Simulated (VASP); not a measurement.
# MoSeS in VASP: single point with PBEsol+D3(BJ)

Aim: the single point of MoSeS with PBEsol+D3(BJ).

Everything below comes from runs of VASP 6.6.1. Logs are shortened: lines on timing, memory, paths and dates and some standing lists are left out, and cuts for length are marked.

**1. The cell of the first run**

The cell holds a slab with vacuum, 3 atoms: a = 3.208 Å, b = 3.208 Å, c = 24.760 Å, α = 90.00°, β = 90.00°, γ = 120.00°.

**2. Single point, PBEsol+D3(BJ)**

File INCAR:

```
SYSTEM = MoSeS
  PREC = Accurate
  ENCUT = 400
  EDIFF = 1E-6
  ISMEAR = 0
  SIGMA = 0.04
  LREAL = .FALSE.
  LASPH = .TRUE.
  NELM = 120
  ALGO = Normal
  ISIF = 2
  LWAVE = .FALSE.
  LCHARG = .TRUE.
  LDIPOL = .TRUE.
  IDIPOL = 3
  DIPOL = 0.5 0.5 0.623
  GGA = PS
  IVDW = 12
  LELF = .TRUE.
  LVHAR = .TRUE.
  LVACPOTAV = .TRUE.
  NBANDS = 20
  GGA_COMPAT = .FALSE.
  NELMDL = -8
```

File KPOINTS:

```
Automatic mesh
0
G
  12 12 1
  0 0 0
```

File POSCAR:

```
MoSeS
1.0
    3.2080241458      0.0000000000      0.0000000000
   -1.6040120729      2.7782304062      0.0000000000
    0.0000000000      0.0000000000     24.7600000000
S Mo Se
1 1 1
Direct
    0.0000000000      0.0000000000      0.5596152190
    0.3333333333      0.6666666667      0.6207687567
    0.0000000000      0.0000000000      0.6891099329
```

Potentials or basis: VASP PAW PBE potentials, release 64 (S, Mo_sv, Se).

Command:

```console
cat potpaw_PBE.64/S/POTCAR potpaw_PBE.64/Mo_sv/POTCAR potpaw_PBE.64/Se/POTCAR > POTCAR
mpirun -np 1 vasp_std > vasp.out
```

OUTCAR:

```text
SYSTEM = MoSeS
   PREC = Accurate
   ENCUT = 400
   EDIFF = 1E-6
   ISMEAR = 0
   LREAL = .FALSE.
   LASPH = .TRUE.
   NELM = 120
   ISIF = 2
   GGA = PS
   IVDW = 12
   NELMDL = -8
 IVDW          = 12

 ion  position               nearest neighbor table
   1  0.000  0.000  0.560-   2 2.39   2 2.39   2 2.39
   2  0.333  0.667  0.621-   1 2.39   1 2.39   1 2.39   3 2.51   3 2.51   3 2.51
   3  0.000  0.000  0.689-   2 2.51   2 2.51   2 2.51

  LATTYP: Found a hexagonal cell.
 ALAT       =     3.2080241458
 C/A-ratio  =     7.7181463963

  Lattice vectors:

 A1 = (   3.2080241458,   0.0000000000,   0.0000000000)
 A2 = (  -1.6040120729,   2.7782304062,   0.0000000000)
 A3 = (   0.0000000000,   0.0000000000,  24.7600000000)

Analysis of symmetry for initial positions (statically):
=====================================================================
 Subroutine PRICEL returns:
 Original cell was already a primitive cell.

 Routine SETGRP: Setting up the symmetry group for a
 hexagonal supercell.

 Subroutine GETGRP returns: Found  6 space group operations
 (whereof  6 operations were pure point group operations)
 out of a pool of 24 trial point group operations.

The static configuration has the point symmetry C_3v.

Analysis of symmetry for dynamics (positions and initial velocities):
=====================================================================
 Subroutine PRICEL returns:
 Original cell was already a primitive cell.

 Routine SETGRP: Setting up the symmetry group for a
 hexagonal supercell.

 Subroutine GETGRP returns: Found  6 space group operations
 (whereof  6 operations were pure point group operations)
 out of a pool of 24 trial point group operations.

The dynamic configuration has the point symmetry C_3v.

 Subroutine INISYM returns: Found  6 space group operations
 (whereof  6 operations are pure point group operations),
 and found     1 'primitive' translations

----------------------------------------------------------------------------------------

                                     Primitive cell

  volume of cell :     220.6767

  direct lattice vectors                    reciprocal lattice vectors
     3.208024146  0.000000000  0.000000000     0.311718352  0.179970674  0.000000000
    -1.604012073  2.778230406  0.000000000     0.000000000  0.359941349  0.000000000
     0.000000000  0.000000000 24.760000000     0.000000000  0.000000000  0.040387722

  length of vectors
     3.208024146  3.208024146 24.760000000     0.359941349  0.359941349  0.040387722

  position of ions in fractional coordinates (direct lattice)
     0.000000000  0.000000000  0.559615219
     0.333333333  0.666666667  0.620768757
     0.000000000  0.000000000  0.689109933

  ion indices of the primitive-cell ions
   primitive index   ion index
                 1           1
                 2           2
                 3           3

----------------------------------------------------------------------------------------

 KPOINTS: Automatic mesh

Automatic generation of k-mesh.
 Grid dimensions read from file:
 generate k-points for:   12   12    1

 Generating k-lattice:

  Cartesian coordinates                     Fractional coordinates (reciprocal lattice)
     0.025976529  0.014997556  0.000000000     0.083333333  0.000000000  0.000000000
     0.000000000  0.029995112  0.000000000     0.000000000  0.083333333  0.000000000
     0.000000000  0.000000000  0.040387722     0.000000000  0.000000000  1.000000000

  Length of vectors
     0.029995112  0.029995112  0.040387722

  Shift w.r.t. Gamma in fractional coordinates (k-lattice)
     0.000000000  0.000000000  0.000000000

 Subroutine IBZKPT returns following result:
 ===========================================

 Found     19 irreducible k-points:

 Following reciprocal coordinates:
            Coordinates               Weight
  0.000000  0.000000  0.000000      1.000000
  0.083333  0.000000  0.000000      6.000000
  0.166667 -0.000000  0.000000      6.000000
  0.250000 -0.000000  0.000000      6.000000
  0.333333 -0.000000  0.000000      6.000000
  0.416667 -0.000000  0.000000      6.000000
[... 11 lines left out ...]
  0.333333  0.250000  0.000000     12.000000
  0.333333  0.333333  0.000000      2.000000
   k-points           NKPTS =     19   k-points in BZ     NKDIM =     19   number of bands    NBANDS=     20
   number of dos      NEDOS =    301   number of ions     NIONS =      3
   total plane-waves  NPLWV =  93312
   dimension x,y,z NGX =    24 NGY =   24 NGZ =  162
   dimension x,y,z NGXF=    48 NGYF=   48 NGZF=  324
   ions per type =               1   1   1
   NGX,Y,Z   is equivalent  to a cutoff of  12.44, 12.44, 10.88 a.u.
   NGXF,Y,Z  is equivalent  to a cutoff of  24.87, 24.87, 21.75 a.u.
 SYSTEM =  MoSeS
   PREC   = accura    normal or accurate (medium, high low for compatibility)
   ISTART =      0    job   : 0-new  1-cont  2-samecut
   ICHARG =      2    charge: 1-file 2-atom 10-const
   ISPIN  =      1    spin polarized calculation?
   LNONCOLLINEAR =      F non collinear calculations
   LSORBIT =      F    spin-orbit coupling
   LASPH  =      T    aspherical Exc in radial PAW
   ENCUT  =  400.0 eV  29.40 Ry    5.42 a.u.   5.23  5.23 40.38*2*pi/ulx,y,z
   NELM   =    120;   NELMIN=  2; NELMDL= -8     # of ELM steps
   EDIFF  = 0.1E-05   stopping-criterion for ELM
   LREAL  =      F    real-space projection
   EDIFFG = 0.1E-04   stopping-criterion for IOM
   NSW    =      0    number of steps for IOM
   IBRION =     -1    ionic relax: 0-MD 1-quasi-New 2-CG
   NFREE  =      0    steps in history (QN), initial steepest desc. (CG)
   ISIF   =      2    stress and relaxation
   ISYM   =      2    0-nonsym 1-usesym 2-fastsym
   POTIM  = 0.5000    time-step for ionic-motion
   TEBEG  =    0.0;   TEEND  =   0.0 temperature during run
   PSTRESS=    0.0 pullay stress
   NELECT =      26.0000    total number of electrons
   NUPDOWN=      -1.0000    fix difference up-down
   EMIN   =  10.00;   EMAX   =-10.00  energy-range for DOS
   EFERMI =   0.00;   METHOD = LEGACY
   ISMEAR =     0;   SIGMA  =   0.04  broadening in eV -4-tet -1-fermi 0-gaus
   EFERMI_NEDOS =   21; number of points for ismear=-14 and -15
   IALGO  =     38    algorithm
   IMIX   =      4    mixing-type and parameters
     AMIX     =   0.40;   BMIX     =  1.00
     AMIX_MAG =   1.60;   BMIX_MAG =  1.00
  volume/ion in A,a.u.               =      73.56       496.40
  Fermi-wavevector in a.u.,A,eV,Ry     =   0.802565  1.516629  8.763665  0.644111
  Thomas-Fermi vector in A             =   1.910267
   LORBIT       =      0    0 simple, 1 ext, 2 COOP (PROOUT), +10 PAW based schemes
   GGA     = PS    functional components
   LHFCALC =     F    Hartree Fock is set to
   AEXX    =    0.0000 exact exchange contribution
   IVDW    =    12    specifies the selected vdW correction
   LEPSILON=     F    determine dielectric tensor
   LRPA    =     F    only Hartree local field effects (RPA)
 non-spin polarized calculation
 Gauss-broadening in eV      SIGMA  =   0.04
  energy-cutoff  :      400.00
  volume of cell :      220.68
 maximum number of plane-waves:      4032
 NGX is ok and might be reduce to    24
   NGX = 11   NGY = 11   NGZ = 81

 dipolmoment           0.000000      0.000000      0.000020 electrons x Angstroem

 number of electron      26.0000002 magnetization

 dipolmoment           0.000000      0.000000     -0.034776 electrons x Angstroem

 Free energy of the ion-electron system (eV)
  ---------------------------------------------------
  ext. energy  EPLUGINS =         0.00000000
  ---------------------------------------------------
  free energy    TOTEN  =       -22.47919550 eV

  energy without entropy =      -22.47919550  energy(sigma->0) =      -22.47919550

 E-fermi :  -2.4114     XC(G=0):  -3.2029

 val. band max:       -2.5997273896   @ k =   0.3333   0.3333   0.0000
 cond. band min:      -0.9228212273   @ k =   0.3333   0.3333   0.0000
 fundamental gap:      1.6769061623
 Fermi energy:        -2.4113619142

 k-point     1 :       0.0000    0.0000    0.0000
  band No.  band energies     occupation
      1     -63.2484      2.00000
      2     -37.4658      2.00000
      3     -37.2309      2.00000
      4     -37.2309      2.00000
      5     -16.9590      2.00000
      6     -15.5735      2.00000
[... 12 lines left out ...]
     19       3.0639      0.00000
     20       3.1004      0.00000

 k-point     2 :       0.0833    0.0000    0.0000
  band No.  band energies     occupation
      1     -63.2461      2.00000
      2     -37.4609      2.00000
      3     -37.2551      2.00000
      4     -37.2363      2.00000
      5     -16.8550      2.00000
      6     -15.5232      2.00000
[... 12 lines left out ...]
     19       3.2344      0.00000
     20       3.2540      0.00000

 k-point     3 :       0.1667   -0.0000    0.0000
  band No.  band energies     occupation
      1     -63.2398      2.00000
      2     -37.4474      2.00000
      3     -37.3207      2.00000
      4     -37.2513      2.00000
      5     -16.5576      2.00000
      6     -15.3803      2.00000
[... 12 lines left out ...]
     19       3.6353      0.00000
     20       3.6676      0.00000

 k-point     4 :       0.2500   -0.0000    0.0000
  band No.  band energies     occupation
      1     -63.2311      2.00000
      2     -37.4293      2.00000
      3     -37.4090      2.00000
      4     -37.2718      2.00000
      5     -16.1122      2.00000
      6     -15.1696      2.00000
[... 12 lines left out ...]
     19       4.2330      0.00000
     20       4.3040      0.00000

 k-point     5 :       0.3333   -0.0000    0.0000
  band No.  band energies     occupation
      1     -63.2224      2.00000
      2     -37.4963      2.00000
      3     -37.4108      2.00000
      4     -37.2921      2.00000
      5     -15.6042      2.00000
      6     -14.9357      2.00000
[... 12 lines left out ...]
     19       4.8460      0.00000
     20       5.0635      0.00000

 k-point     6 :       0.4167   -0.0000    0.0000
  band No.  band energies     occupation
      1     -63.2161      2.00000
      2     -37.5593      2.00000
      3     -37.3973      2.00000
      4     -37.3069      2.00000
      5     -15.1754      2.00000
      6     -14.7424      2.00000
[... 12 lines left out ...]
     19       4.9195      0.00000
     20       5.1237      0.00000

 k-point     7 :       0.5000   -0.0000    0.0000
  band No.  band energies     occupation
      1     -63.2137      2.00000
      2     -37.5822      2.00000
      3     -37.3923      2.00000
      4     -37.3123      2.00000
      5     -15.0035      2.00000
      6     -14.6631      2.00000
[... 12 lines left out ...]
     19       5.1198      0.00000
     20       5.3852      0.00000
[... 162 lines left out ...]
 k-point    15 :       0.3333    0.1667    0.0000
  band No.  band energies     occupation
      1     -63.2138      2.00000
      2     -37.5384      2.00000
      3     -37.3924      2.00000
      4     -37.3576      2.00000
      5     -15.0276      2.00000
      6     -14.6550      2.00000
[... 12 lines left out ...]
     19       5.5605      0.00000
     20       6.1078      0.00000

 k-point    16 :       0.4167    0.1667    0.0000
  band No.  band energies     occupation
      1     -63.2117      2.00000
      2     -37.5536      2.00000
      3     -37.3881      2.00000
      4     -37.3671      2.00000
      5     -14.8779      2.00000
      6     -14.5803      2.00000
[... 12 lines left out ...]
     19       6.0827      0.00000
     20       6.5494      0.00000

 k-point    17 :       0.2500    0.2500    0.0000
  band No.  band energies     occupation
      1     -63.2138      2.00000
      2     -37.5177      2.00000
      3     -37.3924      2.00000
      4     -37.3787      2.00000
      5     -15.0356      2.00000
      6     -14.6521      2.00000
[... 12 lines left out ...]
     19       5.5248      0.00000
     20       5.9090      0.00000

 k-point    18 :       0.3333    0.2500    0.0000
  band No.  band energies     occupation
      1     -63.2106      2.00000
      2     -37.5222      2.00000
      3     -37.4137      2.00000
      4     -37.3857      2.00000
      5     -14.8050      2.00000
      6     -14.5303      2.00000
[... 12 lines left out ...]
     19       5.3640      0.00000
     20       6.4949      0.00000

 k-point    19 :       0.3333    0.3333    0.0000
  band No.  band energies     occupation
      1     -63.2094      2.00000
      2     -37.4964      2.00000
      3     -37.4541      2.00000
      4     -37.3833      2.00000
      5     -14.7230      2.00000
      6     -14.4803      2.00000
[... 12 lines left out ...]
     19       4.6183      0.00000
     20       6.8740      0.00000

------------------------ aborting loop because EDIFF is reached ----------------------------------------

 Edisp (eV)   -0.79603

 E8    (eV) :    -0.5331

  FORCE on cell =-STRESS in cart. coord.  units (eV):
  Direction    XX          YY          ZZ          XY          YZ          ZX
  --------------------------------------------------------------------------------------
  -------------------------------------------------------------------------------------
  Total      -0.86998    -0.86998     0.14243    -0.00000     0.00000     0.00000
  in kB      -6.31630    -6.31630     1.03407    -0.00000     0.00000     0.00000
  external pressure =       -3.87 kB  Pullay stress =        0.00 kB

 VOLUME and BASIS-vectors are now :
 -----------------------------------------------------------------------------
  energy-cutoff  :      400.00
  volume of cell :      220.68
      direct lattice vectors                 reciprocal lattice vectors
     3.208024146  0.000000000  0.000000000     0.311718352  0.179970674  0.000000000
    -1.604012073  2.778230406  0.000000000     0.000000000  0.359941349  0.000000000
     0.000000000  0.000000000 24.760000000     0.000000000  0.000000000  0.040387722

 POSITION                                       TOTAL-FORCE (eV/Angst)
 -----------------------------------------------------------------------------------
      0.00000      0.00000     13.85607        -0.000000      0.000000     -0.105144
     -0.00000      1.85215     15.37023         0.000000     -0.000000      0.045687
      0.00000      0.00000     17.06236        -0.000000      0.000000      0.059457
 -----------------------------------------------------------------------------------
    total drift:                                0.000000     -0.000000     -0.000375

  FREE ENERGIE OF THE ION-ELECTRON SYSTEM (eV)
  ---------------------------------------------------
  free  energy   TOTEN  =       -23.2752238100 eV

  energy  without entropy=      -23.2752238100  energy(sigma->0) =      -23.27522381

 vacuum level on the upper side and lower side of the slab         2.737         3.444
```

It took 74 s on 1 thread of Intel Xeon (Emerald Rapids), shared host; peak memory 0.31 GiB.

Results:

* Free energy: -23.2752 eV
* Largest force: 0.105 eV/Å
* Band gap on the k mesh: 1.68 eV
* Dispersion energy per atom: -0.265 eV

Forces in eV/Å, atoms in the order of the input:
```
S    0.000  0.000 -0.105
Mo   0.000  0.000  0.046
Se   0.000  0.000  0.059
```

Levels at points of the mesh, in eV from the valence-band top:
| k point | band 9 | band 10 | band 11 | band 12 | band 13 | band 14 | band 15 | band 16 | band 17 | band 18 |
| --- | --- | --- | --- | --- | --- | --- | --- | --- | --- | --- |
| (0.00, 0.00, 0.00) | -2.50 | -1.95 | -1.18 | -1.18 | -0.02 | 2.97 | 2.97 | 3.34 | 3.34 | 4.90 |
| (0.50, 0.00, 0.00) | -3.98 | -3.02 | -1.89 | -0.68 | -0.63 | 2.23 | 2.65 | 3.81 | 4.39 | 5.90 |

Caveat: the PAW data sets were made with another functional, which shifts forces and pressure a little.
